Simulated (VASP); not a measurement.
# Pd3I (I4/mmm) in VASP: a series of runs

Pd3I is run at these levels: PBE; tasks: single point.

Everything below comes from runs of VASP 6.6.1. Logs are shortened: lines on timing, memory, paths and dates and some standing lists are left out, and cuts for length are marked.

### 1 The cell of the first run

It takes space group I4/mmm (No. 139, tetragonal). Conventional cell: a = 4.294 Å, b = 4.294 Å, c = 7.752 Å, α = 90.00°, β = 90.00°, γ = 90.00°. Within 3.9 Å of Pd (site symmetry -4m2) lie 10 Pd at 2.89 to 3.88 Å and 4 I at 2.89 Å. Within 3.9 Å of Pd (site symmetry 4/mmm) lie 8 Pd at 2.89 Å and 6 I at 3.04 to 3.88 Å. I (site symmetry 4/mmm) has 14 Pd at 2.89 to 3.88 Å within 3.9 Å.

### 2 Single point, PBE

INCAR

```
ALGO = Normal
EDIFF = 1E-6
ENCUT = 500
GGA = PE
GGA_COMPAT = F
ISIF = 2
ISMEAR = -1
LASPH = T
LCHARG = F
LREAL = F
LWAVE = F
NBANDS = 26
NELM = 120
PREC = Accurate
SIGMA = 0.15
```

KPOINTS

```
k-points
0
Gamma
  7 7 7
```

POSCAR

```
Pd3I
1.0
   -2.1469490000      2.1469490000      3.8759100000
    2.1469490000     -2.1469490000      3.8759100000
    2.1469490000      2.1469490000     -3.8759100000
Pd I
3 1
Direct
    0.7500000000      0.2500000000      0.5000000000
    0.2500000000      0.7500000000      0.5000000000
    0.5000000000      0.5000000000      0.0000000000
    0.0000000000      0.0000000000      0.0000000000
```

Potentials or basis: VASP PAW PBE potentials, release 64 (Pd, I).

The run is started by

```console
cat potpaw_PBE.64/Pd/POTCAR potpaw_PBE.64/I/POTCAR > POTCAR
mpirun -np 1 vasp_std > vasp.out
```

OUTCAR:

```text
EDIFF = 1E-6
   ENCUT = 500
   GGA = PE
   ISIF = 2
   ISMEAR = -1
   LASPH = T
   LREAL = F
   NELM = 120
   PREC = Accurate

 ion  position               nearest neighbor table
   1  0.750  0.250  0.500-   3 2.89   4 2.89   3 2.89   4 2.89   3 2.89   4 2.89   3 2.89   4 2.89
                             2 3.04   2 3.04   2 3.04   2 3.04
   2  0.250  0.750  0.500-   4 2.89   3 2.89   3 2.89   4 2.89   3 2.89   4 2.89   4 2.89   3 2.89
                             1 3.04   1 3.04   1 3.04   1 3.04
   3  0.500  0.500  0.000-   2 2.89   1 2.89   1 2.89   2 2.89   1 2.89   2 2.89   2 2.89   1 2.89
                             4 3.04   4 3.04   4 3.04   4 3.04
   4  0.000  0.000  0.000-   1 2.89   2 2.89   1 2.89   2 2.89   1 2.89   2 2.89   1 2.89   2 2.89
                             3 3.04   3 3.04   3 3.04   3 3.04

  LATTYP: Found a body centered tetragonal cell.
 ALAT       =     4.2938980000
 C/A-ratio  =     1.8053106990

  Lattice vectors:

 A1 = (  -2.1469490000,   2.1469490000,   3.8759100000)
 A2 = (   2.1469490000,  -2.1469490000,   3.8759100000)
 A3 = (   2.1469490000,   2.1469490000,  -3.8759100000)

Analysis of symmetry for initial positions (statically):
=====================================================================
 Subroutine PRICEL returns:
 Original cell was already a primitive cell.

 Routine SETGRP: Setting up the symmetry group for a
 body centered tetragonal supercell.

 Subroutine GETGRP returns: Found 16 space group operations
 (whereof 16 operations were pure point group operations)
 out of a pool of 16 trial point group operations.

The static configuration has the point symmetry D_4h.

Analysis of symmetry for dynamics (positions and initial velocities):
=====================================================================
 Subroutine PRICEL returns:
 Original cell was already a primitive cell.

 Routine SETGRP: Setting up the symmetry group for a
 body centered tetragonal supercell.

 Subroutine GETGRP returns: Found 16 space group operations
 (whereof 16 operations were pure point group operations)
 out of a pool of 16 trial point group operations.

The dynamic configuration has the point symmetry D_4h.

 Subroutine INISYM returns: Found 16 space group operations
 (whereof 16 operations are pure point group operations),
 and found     1 'primitive' translations

----------------------------------------------------------------------------------------

                                     Primitive cell

  volume of cell :      71.4623

  direct lattice vectors                    reciprocal lattice vectors
    -2.146949000  2.146949000  3.875910000     0.000000000  0.232888625  0.129001963
     2.146949000 -2.146949000  3.875910000     0.232888625  0.000000000  0.129001963
     2.146949000  2.146949000 -3.875910000     0.232888625  0.232888625  0.000000000

  length of vectors
     4.923561551  4.923561551  4.923561551     0.266230385  0.266230385  0.329354252

  position of ions in fractional coordinates (direct lattice)
     0.750000000  0.250000000  0.500000000
     0.250000000  0.750000000  0.500000000
     0.500000000  0.500000000  0.000000000
     0.000000000  0.000000000  0.000000000

  ion indices of the primitive-cell ions
   primitive index   ion index
                 1           1
                 2           2
                 3           3
                 4           4

----------------------------------------------------------------------------------------

 KPOINTS: k-points

Automatic generation of k-mesh.
 Grid dimensions read from file:
 generate k-points for:    7    7    7

 Generating k-lattice:

  Cartesian coordinates                     Fractional coordinates (reciprocal lattice)
     0.000000000  0.033269804  0.018428852     0.142857143  0.000000000  0.000000000
     0.033269804  0.000000000  0.018428852     0.000000000  0.142857143  0.000000000
     0.033269804  0.033269804  0.000000000     0.000000000  0.000000000  0.142857143

  Length of vectors
     0.038032912  0.038032912  0.047050607

  Shift w.r.t. Gamma in fractional coordinates (k-lattice)
     0.000000000  0.000000000  0.000000000

 Subroutine IBZKPT returns following result:
 ===========================================

 Found     40 irreducible k-points:

 Following reciprocal coordinates:
            Coordinates               Weight
  0.000000  0.000000  0.000000      1.000000
  0.142857 -0.000000  0.000000      8.000000
  0.285714  0.000000 -0.000000      8.000000
  0.428571 -0.000000  0.000000      8.000000
  0.142857  0.142857  0.000000      8.000000
  0.285714  0.142857  0.000000     16.000000
[... 16 lines left out ...]
 -0.142857  0.285714  0.142857      8.000000
 -0.428571  0.428571  0.142857      8.000000
 [... further k-points ...]
   k-points           NKPTS =     40   k-points in BZ     NKDIM =     40   number of bands    NBANDS=     26
   number of dos      NEDOS =    301   number of ions     NIONS =      4
   total plane-waves  NPLWV =  46656
   dimension x,y,z NGX =    36 NGY =   36 NGZ =   36
   dimension x,y,z NGXF=    72 NGYF=   72 NGZF=   72
   ions per type =               3   1
   NGX,Y,Z   is equivalent  to a cutoff of  12.16, 12.16, 12.16 a.u.
   NGXF,Y,Z  is equivalent  to a cutoff of  24.31, 24.31, 24.31 a.u.
 SYSTEM =  unknown system
   PREC   = accura    normal or accurate (medium, high low for compatibility)
   ISTART =      0    job   : 0-new  1-cont  2-samecut
   ICHARG =      2    charge: 1-file 2-atom 10-const
   ISPIN  =      1    spin polarized calculation?
   LNONCOLLINEAR =      F non collinear calculations
   LSORBIT =      F    spin-orbit coupling
   LASPH  =      T    aspherical Exc in radial PAW
   ENCUT  =  500.0 eV  36.75 Ry    6.06 a.u.   8.98  8.98  8.98*2*pi/ulx,y,z
   NELM   =    120;   NELMIN=  2; NELMDL= -5     # of ELM steps
   EDIFF  = 0.1E-05   stopping-criterion for ELM
   LREAL  =      F    real-space projection
   EDIFFG = 0.1E-04   stopping-criterion for IOM
   NSW    =      0    number of steps for IOM
   IBRION =     -1    ionic relax: 0-MD 1-quasi-New 2-CG
   NFREE  =      0    steps in history (QN), initial steepest desc. (CG)
   ISIF   =      2    stress and relaxation
   ISYM   =      2    0-nonsym 1-usesym 2-fastsym
   POTIM  = 0.5000    time-step for ionic-motion
   TEBEG  =    0.0;   TEEND  =   0.0 temperature during run
   PSTRESS=    0.0 pullay stress
   NELECT =      37.0000    total number of electrons
   NUPDOWN=      -1.0000    fix difference up-down
   EMIN   =  10.00;   EMAX   =-10.00  energy-range for DOS
   EFERMI =   0.00;   METHOD = LEGACY
   ISMEAR =    -1;   SIGMA  =   0.15  broadening in eV -4-tet -1-fermi 0-gaus
   EFERMI_NEDOS =   21; number of points for ismear=-14 and -15
   IALGO  =     38    algorithm
   IMIX   =      4    mixing-type and parameters
     AMIX     =   0.40;   BMIX     =  1.00
     AMIX_MAG =   1.60;   BMIX_MAG =  1.00
  volume/ion in A,a.u.               =      17.87       120.56
  Fermi-wavevector in a.u.,A,eV,Ry     =   1.314568  2.484173 23.512076  1.728089
  Thomas-Fermi vector in A             =   2.444812
   LORBIT       =      0    0 simple, 1 ext, 2 COOP (PROOUT), +10 PAW based schemes
   GGA     = PE    functional components
   LHFCALC =     F    Hartree Fock is set to
   AEXX    =    0.0000 exact exchange contribution
   IVDW    =     0    specifies the selected vdW correction
   LEPSILON=     F    determine dielectric tensor
   LRPA    =     F    only Hartree local field effects (RPA)
 non-spin polarized calculation
  energy-cutoff  :      500.00
  volume of cell :       71.46
 maximum number of plane-waves:      1832
   NGX = 17   NGY = 17   NGZ = 17

 number of electron      37.0000000 magnetization

 Free energy of the ion-electron system (eV)
  ---------------------------------------------------
  ext. energy  EPLUGINS =         0.00000000
  ---------------------------------------------------
  free energy    TOTEN  =       -16.58657447 eV

  energy without entropy =      -16.35740915  energy(sigma->0) =      -16.47199181

 E-fermi :   9.6906     XC(G=0): -12.1115

 val. band max:        9.6897246243   @ k =   0.4286   0.1429   0.0000
 cond. band min:       9.6951840715   @ k =  -0.2857   0.2857   0.2857
 fundamental gap:      0.0054594472
 Fermi energy:         9.6906449968

 k-point     1 :       0.0000    0.0000    0.0000
  band No.  band energies     occupation
      1      -5.3934      2.00000
      2       3.9104      2.00000
      3       4.1021      2.00000
      4       4.1021      2.00000
      5       5.3252      2.00000
      6       5.7619      2.00000
[... 18 lines left out ...]
     25      16.3762      0.00000
     26      16.4909      0.00000

 k-point     2 :       0.1429   -0.0000    0.0000
  band No.  band energies     occupation
      1      -5.3205      2.00000
      2       3.6702      2.00000
      3       3.9025      2.00000
      4       4.0607      2.00000
      5       5.5540      2.00000
      6       5.9407      2.00000
[... 18 lines left out ...]
     25      17.1418      0.00000
     26      17.4019      0.00000

 k-point     3 :       0.2857    0.0000   -0.0000
  band No.  band energies     occupation
      1      -5.1495      2.00000
      2       3.0439      2.00000
      3       3.7880      2.00000
      4       4.0059      2.00000
      5       5.9987      2.00000
      6       6.2571      2.00000
[... 18 lines left out ...]
     25      17.0977      0.00000
     26      17.9007      0.00000

 k-point     4 :       0.4286   -0.0000    0.0000
  band No.  band energies     occupation
      1      -5.0041      2.00000
      2       2.6142      2.00000
      3       3.7127      2.00000
      4       3.9899      2.00000
      5       6.1733      2.00000
      6       6.3356      2.00000
[... 18 lines left out ...]
     25      18.0397      0.00000
     26      18.2976      0.00000
[... 496 lines left out ...]
      1      -5.0084      2.00000
      2       2.7121      2.00000
      3       3.8333      2.00000
      4       3.9828      2.00000
      5       6.0916      2.00000
      6       6.3936      2.00000
[... 18 lines left out ...]
     25      17.3248      0.00000
     26      19.5417      0.00000

 k-point    23 :      -0.1429    0.2857    0.1429
  band No.  band energies     occupation
      1      -5.0304      2.00000
      2       2.6811      2.00000
      3       3.7669      2.00000
      4       3.9418      2.00000
      5       6.0555      2.00000
      6       6.3979      2.00000
[... 18 lines left out ...]
     25      16.8497      0.00000
     26      18.3404      0.00000

 k-point    24 :      -0.4286    0.4286    0.1429
  band No.  band energies     occupation
      1      -4.9028      2.00000
      2       2.9932      2.00000
      3       3.6867      2.00000
      4       3.9692      2.00000
      5       6.0848      2.00000
      6       6.0898      2.00000
[... 18 lines left out ...]
     25      17.4479      0.00000
     26      17.8583      0.00000

 [... further k-points ...]

------------------------ aborting loop because EDIFF is reached ----------------------------------------

  FORCE on cell =-STRESS in cart. coord.  units (eV):
  Direction    XX          YY          ZZ          XY          YZ          ZX
  --------------------------------------------------------------------------------------
  -------------------------------------------------------------------------------------
  Total        0.0040897      0.0040897      0.1648627      0.0000000      0.0000000      0.0000000
  in kB        0.0916895      0.0916895      3.6962044      0.0000000      0.0000000      0.0000000
  external PRESSURE =       1.2931945 kB  Pullay stress =       0.0000000 kB

 VOLUME and BASIS-vectors are now :
 -----------------------------------------------------------------------------
  energy-cutoff  :      500.00
  volume of cell :       71.46
      direct lattice vectors                 reciprocal lattice vectors
    -2.146949000  2.146949000  3.875910000     0.000000000  0.232888625  0.129001963
     2.146949000 -2.146949000  3.875910000     0.232888625  0.000000000  0.129001963
     2.146949000  2.146949000 -3.875910000     0.232888625  0.232888625  0.000000000

 POSITION                                       TOTAL-FORCE (eV/Angst)
 -----------------------------------------------------------------------------------
      0.00000      2.14695      1.93796        -0.000000     -0.000000     -0.000000
      2.14695      0.00000      1.93796        -0.000000      0.000000      0.000000
      0.00000      0.00000      3.87591         0.000000      0.000000      0.000000
      0.00000      0.00000      0.00000         0.000000      0.000000      0.000000
 -----------------------------------------------------------------------------------
    total drift:                               -0.000000      0.000000      0.000000

  FREE ENERGIE OF THE ION-ELECTRON SYSTEM (eV)
  ---------------------------------------------------
  free  energy   TOTEN  =       -16.5865744709 eV

  energy  without entropy=      -16.3574091540  energy(sigma->0) =      -16.47199181
```

It took 63 s on 1 thread of Intel Xeon (Emerald Rapids), shared host; peak memory 0.24 GiB.

Results:

- Free energy: -16.5866 eV
- Pressure: 0.1 GPa
- Band gap on the k mesh: zero (an odd number of electrons rules out a gap without spin polarisation)

Caveat: spin-orbit coupling is left out, which moves the levels of the heavy elements.

### 3 Single point, PBE

Edit INCAR of step 2 so:

```diff
@@ -14,2 +14,2 @@
 PREC = Accurate
-SIGMA = 0.15
+SIGMA = 0.25
```

KPOINTS is that of step 2.

POSCAR is that of step 2.

Potentials or basis: VASP PAW PBE potentials, release 64 (Pd, I).

The run is started by

```console
cat potpaw_PBE.64/Pd/POTCAR potpaw_PBE.64/I/POTCAR > POTCAR
mpirun -np 1 vasp_std > vasp.out
```

Wall time 63 s (1 thread of Intel Xeon 8481C, shared host); peak memory 0.24 GiB.

It converged, with:

| Item | Value |
| --- | --- |
| Free energy | -16.7935 eV |
| Pressure | 1.0 GPa |
| Band gap on the k mesh | zero (an odd number of electrons rules out a gap without spin polarisation) |

Stress tensor (GPa, compression positive):
```
0.68 0.00 0.00
0.00 0.68 0.00
0.00 0.00 1.66
```

Levels at points of the mesh, in eV from the Fermi level:
| k point | band 15 | band 16 | band 17 | band 18 | band 19 | band 20 | band 21 | band 22 | band 23 | band 24 |
| --- | --- | --- | --- | --- | --- | --- | --- | --- | --- | --- |
| (0.00, 0.00, 0.00) | -1.43 | -1.26 | -1.03 | -0.57 | -0.10 | -0.10 | 4.72 | 4.72 | 5.07 | 6.44 |

Caveat: so wide a smearing shifts energies and pressures; spin-orbit coupling is left out, which moves the levels of the heavy elements.

### 4 Single point, PBE

INCAR

```
PREC = Accurate
ENCUT = 500
EDIFF = 1E-6
ISMEAR = -1
SIGMA = 0.025
LREAL = F
LASPH = T
NELM = 120
ALGO = Normal
ISIF = 2
LWAVE = F
LCHARG = T
GGA = PE
LELF = T
LVHAR = T
NBANDS = 26
GGA_COMPAT = F
```

KPOINTS

```
Automatic mesh
0
Gamma
  7 7 7
```

POSCAR is that of step 3.

The run is started by

```console
cat potpaw_PBE.64/Pd/POTCAR potpaw_PBE.64/I/POTCAR > POTCAR
mpirun -np 1 vasp_std > vasp.out
```

It took 50 s on 1 thread of Intel Xeon (Emerald Rapids), shared host; peak memory 0.24 GiB.

It converged, with:

* Free energy: -16.4797 eV
* Pressure: -0.4 GPa
* Band gap on the k mesh: zero (an odd number of electrons rules out a gap without spin polarisation)

Stress tensor (GPa, compression positive):
```
-0.31  0.00  0.00
 0.00 -0.31  0.00
 0.00  0.00 -0.73
```

Levels at points of the mesh, in eV from the Fermi level:
```csv
k point,band 16,band 17,band 18,band 19,band 20,band 21,band 22,band 23
"(0.00, 0.00, 0.00)",-1.04,-0.84,-0.34,0.04,0.04,4.89,4.89,5.20
```

Caveat: spin-orbit coupling is left out, which moves the levels of the heavy elements.

### 5 Overview

| smearing | gap on the mesh (eV) | pressure (GPa) |
| --- | --- | --- |
| fermi-dirac 0.15 eV | none | 0.1 |
| fermi-dirac 0.25 eV | none | 1.0 |
| fermi-dirac 0.025 eV | none | -0.4 |

Alike in all rows: task single point; level PBE; potentials or basis VASP PAW PBE potentials, release 64 (Pd, I); no spin polarisation; cell as given; k mesh 7 × 7 × 7; cutoff (eV) 500.

Caveats: spin-orbit coupling is left out, which moves the levels of the heavy elements; so wide a smearing shifts energies and pressures (at least some runs).

Total energies depend on the potentials used, so only differences within one code and one set of settings carry meaning.

The gap in the log of VASP goes by the Fermi energy; the results here count the filled bands.